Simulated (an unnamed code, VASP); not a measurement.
ZnS: VASP beside the unnamed code

File INCAR:

```
SYSTEM = ZnS
  ALGO = Normal
  EDIFF = 1E-6
  ENCUT = 520
  GGA = PS
  ISIF = 2
  ISMEAR = 0
  LASPH = .True.
  LCHARG = .True.
  LELF = .True.
  LREAL = .False.
  LVHAR = .True.
  LWAVE = .False.
  NBANDS = 66
  NELM = 80
  PREC = Accurate
  SIGMA = 0.05
```

KPOINTS

```
k-points
0
Gamma
  9 9 2
  0 0 0
```

POSCAR

```
ZnS
1.0
    3.7202335699      0.0000000000      0.0000000000
   -1.8601167849      3.2218167795      0.0000000000
    0.0000000000      0.0000000000     19.2295152993
Zn S
6 6
Direct
    0.0000000000      0.0000000000      0.0000277175
    0.0000000000      0.0000000000      0.5000277175
    0.3333333333      0.6666666667      0.1767974572
    0.6666666667      0.3333333333      0.6767974572
    0.6666666667      0.3333333333      0.3332753580
    0.3333333333      0.6666666667      0.8332753580
    0.0000000000      0.0000000000      0.1251125986
    0.0000000000      0.0000000000      0.6251125986
    0.3333333333      0.6666666667      0.2916367831
    0.6666666667      0.3333333333      0.7916367831
    0.6666666667      0.3333333333      0.4581259436
    0.3333333333      0.6666666667      0.9581259436
```

Input for the unnamed code:

```yaml
crystal:
  lattice:
    - [3.7202335699, 0.0, 0.0]
    - [-1.8601167849, 3.2218167795, 0.0]
    - [0.0, 0.0, 19.2295152993]
  atoms:
    - { symbol: Zn, position: [0.0, 0.0, 2.77175e-05] }
    - { symbol: Zn, position: [0.0, 0.0, 0.5000277175] }
    - { symbol: Zn, position: [0.3333333333, 0.6666666667, 0.1767974572] }
    - { symbol: Zn, position: [0.6666666667, 0.3333333333, 0.6767974572] }
    - { symbol: Zn, position: [0.6666666667, 0.3333333333, 0.333275358] }
    - { symbol: Zn, position: [0.3333333333, 0.6666666667, 0.833275358] }
    - { symbol: S, position: [0.0, 0.0, 0.1251125986] }
    - { symbol: S, position: [0.0, 0.0, 0.6251125986] }
    - { symbol: S, position: [0.3333333333, 0.6666666667, 0.2916367831] }
    - { symbol: S, position: [0.6666666667, 0.3333333333, 0.7916367831] }
    - { symbol: S, position: [0.6666666667, 0.3333333333, 0.4581259436] }
    - { symbol: S, position: [0.3333333333, 0.6666666667, 0.9581259436] }
basis:
  ecutwfc: 520.0
kpoints:
  mp_grid: { grid: [9, 9, 2] }
hamiltonian:
  xc: pbesol
scf:
  occupations: { method: gaussian, width: 0.05 }
output:
  forces: true
  stress: true
  eigenvalues: true
```

Alike in both runs: task single point; functional PBEsol; k mesh 9 × 9 × 2; occupations gaussian, width 0.05 eV; no spin polarisation.

|  | VASP | unnamed code |
| --- | --- | --- |
| version | VASP 6.6.1 | unnamed code |
| potentials or method | VASP PAW PBE potentials, release 64 (Zn, S) | scalar-relativistic, plane waves, PAW |
| plane-wave cutoff (eV) | 520 | 520 |
| valence electrons in the cell | 108 | 108 |

VASP gave:

| Quantity | Value |
| --- | --- |
| gap on the k mesh at the Fermi level (eV) | 1.74 |
| least direct gap on the mesh (eV) | 1.74 |
| pressure (GPa) | 0.4 |
| traceless stress, the component that is largest in VASP (GPa) | -2.98 |
| rms of the force components (eV/Å) | 0.450 |

Task: Which values does the unnamed code return?

Result: gap on the k mesh at the Fermi level (eV): 1.74; least direct gap on the mesh (eV): 1.74; pressure (GPa): 0.2; traceless stress, the component that is largest in VASP (GPa): -2.98; rms of the force components (eV/Å): 0.446.

VASP's potentials were made for PBE, not for PBEsol. Atom by atom the forces differ by 0.004 eV/Å (rms over components). The functional is the same, so the differences come from potentials, cutoffs and numerics.

Run times:

|  | VASP | unnamed code |
| --- | --- | --- |
| wall time | not given | 14 s |
| run on | 1 core | 4 threads |
| processor | Intel Xeon Platinum 8488C (Sapphire Rapids) | Arm Neoverse V1 |
| launch command | `mpirun -np 1 vasp_std > vasp.out` | `dft run input.yaml --threads 4 --pin off --max-ram 8192MiB --backend cpu --events-out ev --progress --plain --runs-dir out` |

Each time is that of a single run on a shared host, so it is rough. A run may also have computed things that aren't shown. The unnamed code was a development build. These times show the scale of the cost.
